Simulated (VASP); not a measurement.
# SiGe6 (Fm-3m) in VASP: single point with PBE

Aim: the single point of SiGe6 with PBE.

Program: VASP 6.6.1. These are calculated values, not measurements. Logs are shortened: lines on timing, memory, paths and dates and some standing lists are left out, and cuts for length are marked.

**1. The cell of the first run**

It takes space group Fm-3m (No. 225, cubic). The conventional cell has a = 8.253 Å, b = 8.253 Å, c = 8.253 Å, α = 90.00°, β = 90.00°, γ = 90.00°. Si (site symmetry m-3m) has 12 Ge at 2.92 Å within 3.8 Å. Within 3.8 Å of Ge (site symmetry mmm) lie 2 Si at 2.92 Å and 8 Ge at 2.92 Å.

The cell was generated, and may not be a known phase.

**2. Single point, PBE**

File INCAR:

```
  PREC = Accurate
  ENCUT = 500
  EDIFF = 1E-6
  ISMEAR = 0
  SIGMA = 0.2
  LREAL = False
  LASPH = True
  NELM = 120
  ALGO = Normal
  ISIF = 2
  LWAVE = False
  LCHARG = True
  GGA = PE
  LELF = True
  LVHAR = True
  NBANDS = 53
  GGA_COMPAT = False
```

File KPOINTS:

```
regular mesh
0
Gamma
  4 4 4
```

File POSCAR:

```
SiGe6
1.0
    0.0000000000      4.1265002583      4.1265002583
    4.1265002583      0.0000000000      4.1265002583
    4.1265002583      4.1265002583      0.0000000000
Si Ge
1 6
Direct
    0.0000000000      0.0000000000      0.0000000000
    0.5000000000      0.5000000000      0.0000000000
    0.5000000000      0.0000000000      0.5000000000
    0.0000000000      0.0000000000      0.5000000000
    0.0000000000      0.5000000000      0.0000000000
    0.0000000000      0.5000000000      0.5000000000
    0.5000000000      0.0000000000      0.0000000000
```

Potentials or basis: VASP PAW PBE potentials, release 64 (Si, Ge_d).

Launch:

```bash
> cat potpaw_PBE.64/Si/POTCAR potpaw_PBE.64/Ge_d/POTCAR > POTCAR
> mpirun -np 1 vasp_std > vasp.out
```

OUTCAR:

```text
PREC = Accurate
   ENCUT = 500
   EDIFF = 1E-6
   ISMEAR = 0
   LREAL = False
   LASPH = True
   NELM = 120
   ISIF = 2
   GGA = PE

 ion  position               nearest neighbor table
   1  0.000  0.000  0.000-   4 2.92   5 2.92   7 2.92   3 2.92   4 2.92   6 2.92   2 2.92   5 2.92
                             6 2.92   2 2.92   3 2.92   7 2.92
   2  0.500  0.500  0.000-   5 2.92   7 2.92   3 2.92   6 2.92   1 2.92   3 2.92   7 2.92   1 2.92
                             5 2.92   6 2.92
   3  0.500  0.000  0.500-   4 2.92   7 2.92   1 2.92   2 2.92   7 2.92   2 2.92   6 2.92   1 2.92
                             4 2.92   6 2.92
   4  0.000  0.000  0.500-   1 2.92   3 2.92   6 2.92   1 2.92   5 2.92   7 2.92   5 2.92   6 2.92
                             3 2.92   7 2.92
   5  0.000  0.500  0.000-   1 2.92   2 2.92   6 2.92   4 2.92   6 2.92   1 2.92   4 2.92   7 2.92
                             2 2.92   7 2.92
   6  0.000  0.500  0.500-   4 2.92   5 2.92   1 2.92   2 2.92   5 2.92   1 2.92   3 2.92   4 2.92
                             2 2.92   3 2.92
   7  0.500  0.000  0.000-   1 2.92   2 2.92   3 2.92   3 2.92   4 2.92   2 2.92   5 2.92   1 2.92
                             4 2.92   5 2.92

  LATTYP: Found a face centered cubic cell.
 ALAT       =     8.2530005166

  Lattice vectors:

 A1 = (   0.0000000000,   4.1265002583,   4.1265002583)
 A2 = (   4.1265002583,   0.0000000000,   4.1265002583)
 A3 = (   4.1265002583,   4.1265002583,   0.0000000000)

Analysis of symmetry for initial positions (statically):
=====================================================================
 Subroutine PRICEL returns:
 Original cell was already a primitive cell.

 Routine SETGRP: Setting up the symmetry group for a
 face centered cubic supercell.

 Subroutine GETGRP returns: Found 48 space group operations
 (whereof 48 operations were pure point group operations)
 out of a pool of 48 trial point group operations.

The static configuration has the point symmetry O_h .

Analysis of symmetry for dynamics (positions and initial velocities):
=====================================================================
 Subroutine PRICEL returns:
 Original cell was already a primitive cell.

 Routine SETGRP: Setting up the symmetry group for a
 face centered cubic supercell.

 Subroutine GETGRP returns: Found 48 space group operations
 (whereof 48 operations were pure point group operations)
 out of a pool of 48 trial point group operations.

The dynamic configuration has the point symmetry O_h .

 Subroutine INISYM returns: Found 48 space group operations
 (whereof 48 operations are pure point group operations),
 and found     1 'primitive' translations

----------------------------------------------------------------------------------------

                                     Primitive cell

  volume of cell :     140.5321

  direct lattice vectors                    reciprocal lattice vectors
     0.000000000  4.126500258  4.126500258    -0.121168053  0.121168053  0.121168053
     4.126500258  0.000000000  4.126500258     0.121168053 -0.121168053  0.121168053
     4.126500258  4.126500258  0.000000000     0.121168053  0.121168053 -0.121168053

  length of vectors
     5.835752630  5.835752630  5.835752630     0.209869223  0.209869223  0.209869223

  position of ions in fractional coordinates (direct lattice)
     0.000000000  0.000000000  0.000000000
     0.500000000  0.500000000  0.000000000
     0.500000000  0.000000000  0.500000000
     0.000000000  0.000000000  0.500000000
     0.000000000  0.500000000  0.000000000
     0.000000000  0.500000000  0.500000000
     0.500000000  0.000000000  0.000000000

  ion indices of the primitive-cell ions
   primitive index   ion index
                 1           1
                 2           2
                 3           3
                 4           4
                 5           5
                 6           6
                 7           7

----------------------------------------------------------------------------------------

 KPOINTS: regular mesh

Automatic generation of k-mesh.
 Grid dimensions read from file:
 generate k-points for:    4    4    4

 Generating k-lattice:

  Cartesian coordinates                     Fractional coordinates (reciprocal lattice)
    -0.030292013  0.030292013  0.030292013     0.250000000  0.000000000  0.000000000
     0.030292013 -0.030292013  0.030292013     0.000000000  0.250000000  0.000000000
     0.030292013  0.030292013 -0.030292013     0.000000000  0.000000000  0.250000000

  Length of vectors
     0.052467306  0.052467306  0.052467306

  Shift w.r.t. Gamma in fractional coordinates (k-lattice)
     0.000000000  0.000000000  0.000000000

 Subroutine IBZKPT returns following result:
 ===========================================

 Found      8 irreducible k-points:

 Following reciprocal coordinates:
            Coordinates               Weight
  0.000000  0.000000  0.000000      1.000000
  0.250000  0.000000  0.000000      8.000000
  0.500000  0.000000  0.000000      4.000000
  0.250000  0.250000  0.000000      6.000000
  0.500000  0.250000  0.000000     24.000000
 -0.250000  0.250000  0.000000     12.000000
  0.500000  0.500000  0.000000      3.000000
 -0.250000  0.500000  0.250000      6.000000
   k-points           NKPTS =      8   k-points in BZ     NKDIM =      8   number of bands    NBANDS=     53
   number of dos      NEDOS =    301   number of ions     NIONS =      7
   total plane-waves  NPLWV = 110592
   dimension x,y,z NGX =    48 NGY =   48 NGZ =   48
   dimension x,y,z NGXF=    96 NGYF=   96 NGZF=   96
   ions per type =               1   6
   NGX,Y,Z   is equivalent  to a cutoff of  13.67, 13.67, 13.67 a.u.
   NGXF,Y,Z  is equivalent  to a cutoff of  27.35, 27.35, 27.35 a.u.
 SYSTEM =  unknown system
   PREC   = accura    normal or accurate (medium, high low for compatibility)
   ISTART =      0    job   : 0-new  1-cont  2-samecut
   ICHARG =      2    charge: 1-file 2-atom 10-const
   ISPIN  =      1    spin polarized calculation?
   LNONCOLLINEAR =      F non collinear calculations
   LSORBIT =      F    spin-orbit coupling
   LASPH  =      T    aspherical Exc in radial PAW
   ENCUT  =  500.0 eV  36.75 Ry    6.06 a.u.  10.64 10.64 10.64*2*pi/ulx,y,z
   NELM   =    120;   NELMIN=  2; NELMDL= -5     # of ELM steps
   EDIFF  = 0.1E-05   stopping-criterion for ELM
   LREAL  =      F    real-space projection
   EDIFFG = 0.1E-04   stopping-criterion for IOM
   NSW    =      0    number of steps for IOM
   IBRION =     -1    ionic relax: 0-MD 1-quasi-New 2-CG
   NFREE  =      0    steps in history (QN), initial steepest desc. (CG)
   ISIF   =      2    stress and relaxation
   ISYM   =      2    0-nonsym 1-usesym 2-fastsym
   POTIM  = 0.5000    time-step for ionic-motion
   TEBEG  =    0.0;   TEEND  =   0.0 temperature during run
   PSTRESS=    0.0 pullay stress
   NELECT =      88.0000    total number of electrons
   NUPDOWN=      -1.0000    fix difference up-down
   EMIN   =  10.00;   EMAX   =-10.00  energy-range for DOS
   EFERMI =   0.00;   METHOD = LEGACY
   ISMEAR =     0;   SIGMA  =   0.20  broadening in eV -4-tet -1-fermi 0-gaus
   EFERMI_NEDOS =   21; number of points for ismear=-14 and -15
   IALGO  =     38    algorithm
   IMIX   =      4    mixing-type and parameters
     AMIX     =   0.40;   BMIX     =  1.00
     AMIX_MAG =   1.60;   BMIX_MAG =  1.00
  volume/ion in A,a.u.               =      20.08       135.48
  Fermi-wavevector in a.u.,A,eV,Ry     =   1.400588  2.646728 26.689838  1.961648
  Thomas-Fermi vector in A             =   2.523534
   LORBIT       =      0    0 simple, 1 ext, 2 COOP (PROOUT), +10 PAW based schemes
   GGA     = PE    functional components
   LHFCALC =     F    Hartree Fock is set to
   AEXX    =    0.0000 exact exchange contribution
   IVDW    =     0    specifies the selected vdW correction
   LEPSILON=     F    determine dielectric tensor
   LRPA    =     F    only Hartree local field effects (RPA)
 non-spin polarized calculation
 Gauss-broadening in eV      SIGMA  =   0.20
  energy-cutoff  :      500.00
  volume of cell :      140.53
 maximum number of plane-waves:      3591
 NGX is ok and might be reduce to    48

 number of electron      88.0000003 magnetization

 Free energy of the ion-electron system (eV)
  ---------------------------------------------------
  ext. energy  EPLUGINS =         0.00000000
  ---------------------------------------------------
  free energy    TOTEN  =       -29.89571568 eV

  energy without entropy =      -29.82933063  energy(sigma->0) =      -29.86252315

 E-fermi :   5.9067     XC(G=0): -10.6983

 val. band max:        5.8874331825   @ k =  -0.2500   0.5000   0.2500
 cond. band min:       6.0793550153   @ k =   0.5000   0.2500   0.0000
 fundamental gap:      0.1919218328
 Fermi energy:         5.9067378932

 k-point     1 :       0.0000    0.0000    0.0000
  band No.  band energies     occupation
      1     -18.6742      2.00000
      2     -18.6742      2.00000
      3     -18.6742      2.00000
      4     -18.6626      2.00000
      5     -18.6320      2.00000
      6     -18.6320      2.00000
[... 45 lines left out ...]
     52      13.2405      0.00000
     53      13.2540      0.00000

 k-point     2 :       0.2500    0.0000    0.0000
  band No.  band energies     occupation
      1     -18.6665      2.00000
      2     -18.6606      2.00000
      3     -18.6606      2.00000
      4     -18.6496      2.00000
      5     -18.6368      2.00000
      6     -18.6282      2.00000
[... 45 lines left out ...]
     52      11.4382      0.00000
     53      11.4384      0.00000
[... 278 lines left out ...]
     52       9.2040      0.00000
     53      11.5047      0.00000

 k-point     8 :      -0.2500    0.5000    0.2500
  band No.  band energies     occupation
      1     -18.6498      2.00000
      2     -18.6416      2.00000
      3     -18.6248      2.00000
      4     -18.6248      2.00000
      5     -18.6199      2.00000
      6     -18.6164      2.00000
[... 45 lines left out ...]
     52       8.9009      0.00000
     53       9.3550      0.00000

------------------------ aborting loop because EDIFF is reached ----------------------------------------

  FORCE on cell =-STRESS in cart. coord.  units (eV):
  Direction    XX          YY          ZZ          XY          YZ          ZX
  --------------------------------------------------------------------------------------
  -------------------------------------------------------------------------------------
  Total       -0.4979654     -0.4979654     -0.4979654      0.0000000      0.0000000      0.0000000
  in kB       -5.6771995     -5.6771995     -5.6771995      0.0000000      0.0000000      0.0000000
  external PRESSURE =      -5.6771995 kB  Pullay stress =       0.0000000 kB

 VOLUME and BASIS-vectors are now :
 -----------------------------------------------------------------------------
  energy-cutoff  :      500.00
  volume of cell :      140.53
      direct lattice vectors                 reciprocal lattice vectors
     0.000000000  4.126500258  4.126500258    -0.121168053  0.121168053  0.121168053
     4.126500258  0.000000000  4.126500258     0.121168053 -0.121168053  0.121168053
     4.126500258  4.126500258  0.000000000     0.121168053  0.121168053 -0.121168053

 POSITION                                       TOTAL-FORCE (eV/Angst)
 -----------------------------------------------------------------------------------
      0.00000      0.00000      0.00000         0.000000     -0.000000      0.000000
      2.06325      2.06325      4.12650         0.000000     -0.000000      0.000000
      2.06325      4.12650      2.06325         0.000000      0.000000      0.000000
      2.06325      2.06325      0.00000        -0.000000      0.000000     -0.000000
      2.06325      0.00000      2.06325        -0.000000     -0.000000      0.000000
      4.12650      2.06325      2.06325         0.000000     -0.000000      0.000000
      0.00000      2.06325      2.06325         0.000000     -0.000000     -0.000000
 -----------------------------------------------------------------------------------
    total drift:                                0.000000      0.000000      0.000000

  FREE ENERGIE OF THE ION-ELECTRON SYSTEM (eV)
  ---------------------------------------------------
  free  energy   TOTEN  =       -29.8957156769 eV

  energy  without entropy=      -29.8293306289  energy(sigma->0) =      -29.86252315
```

Run time: 45 s. Hardware: 1 thread of Intel Xeon 8481C, shared host; peak memory 0.32 GiB.

Results:

```yaml
Free_energy: -29.8957 eV
Pressure: -0.6 GPa
Band_gap_on_the_k_mesh: zero (filled and empty bands touch)
```

Caveat: semilocal functionals underestimate gaps, and a narrow one can read as zero.

The gap in the log of VASP goes by the Fermi energy; the results here count the filled bands.